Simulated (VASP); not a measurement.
TiS2, 3 atoms in the cell. The cell holds a slab with vacuum, 3 atoms: a = 3.483 Å, b = 3.483 Å, c = 32.000 Å, α = 90.00°, β = 90.00°, γ = 120.00°. 

* Program: VASP 6.6.1
* Task: single point
* Functional: PBE
* Dispersion: D3(BJ)
* Potentials or basis: VASP PAW PBE potentials, release 64 (Ti_sv, S)
* Cutoff: 400 eV
* k mesh: 9 × 9 × 1
* Occupations: gaussian, width 0.02 eV
* Spin: no spin polarisation
* Dipole correction: yes
* Further INCAR settings: ALGO = Normal; EDIFF = 1e-06; NBANDS = 19; NELMDL = -8

Potentials or basis: VASP PAW PBE potentials, release 64 (Ti_sv, S).

Launch:

```sh
$ cat potpaw_PBE.64/Ti_sv/POTCAR potpaw_PBE.64/S/POTCAR > POTCAR
$ mpirun -np 1 vasp_std > vasp.out
```

Hardware: 1 thread of Intel Xeon 6975P-C (shared host).

Task: How long does it take, and how much memory?

Result: Run time: 100 s on 1 thread of Intel Xeon 6975P-C, on a shared host, peak memory 0.36 GiB. Counts: scf iterations 28, k points 12.
